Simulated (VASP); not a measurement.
Input of a VASP 6.6.1 run:

The input POSCAR:

```
Si
1.0
    5.4310000000      0.0000000000      0.0000000000
    0.0000000000      5.4310000000      0.0000000000
    0.0000000000      0.0000000000      5.4310000000
Si
7
Direct
    0.0000000000      0.5000000000      0.5000000000
    0.5000000000      0.0000000000      0.5000000000
    0.5000000000      0.5000000000      0.0000000000
    0.2500000000      0.2500000000      0.2500000000
    0.2500000000      0.7500000000      0.7500000000
    0.7500000000      0.2500000000      0.7500000000
    0.7500000000      0.7500000000      0.2500000000
```

Contents of INCAR.step1:

```
SYSTEM = Si
PREC = Accurate ; ENCUT = 400
EDIFF = 1E-6 ; ISMEAR = -1
SIGMA = 0.01 ; LREAL = .False.
LASPH = .True. ; NELM = 200
ALGO = Normal ; ISIF = 2
LWAVE = .False. ; LCHARG = .True.
ISPIN = 2 ; MAGMOM = 0 0 0 0.5 0.5 0.5 0.5
GGA = PE ; NBANDS = 27
GGA_COMPAT = .False. ; NEDOS = 2001
LORBIT = 11
```

Contents of INCAR.step2:

```
SYSTEM = Si
PREC = Accurate ; ENCUT = 400
EDIFF = 1E-6 ; ISMEAR = 0
SIGMA = 0.01 ; LREAL = .False.
LASPH = .True. ; NELM = 200
ALGO = Normal ; ISIF = 2
LWAVE = .False. ; LCHARG = .False.
ISPIN = 2 ; MAGMOM = 0 0 0 0.5 0.5 0.5 0.5
LORBIT = 11 ; GGA = PE
NEDOS = 2001 ; ICHARG = 11
GGA_COMPAT = .False.
```

Contents of KPOINTS:

```
Automatic mesh
0
Gamma
  1 1 1
  0 0 0
```

Potentials or basis: VASP PAW PBE potentials, release 64 (Si).

Launch:

```console
$ cat potpaw_PBE.64/Si/POTCAR > POTCAR
$ cp INCAR.step1 INCAR
$ mpirun -np 1 vasp_std > vasp.out
$ cp INCAR.step2 INCAR
$ mpirun -np 1 vasp_std > vasp.out
```

Predict the site moments.

Si +0.09, +0.06 (each value once) μB.

What does it give for the net moment?

2.00 μB per cell.

Cost: the VASP run behind this (7 atoms in its input) took 50 s of wall time on one MPI rank of Intel Xeon 8481C. The host was shared with other jobs, which can slow a run.
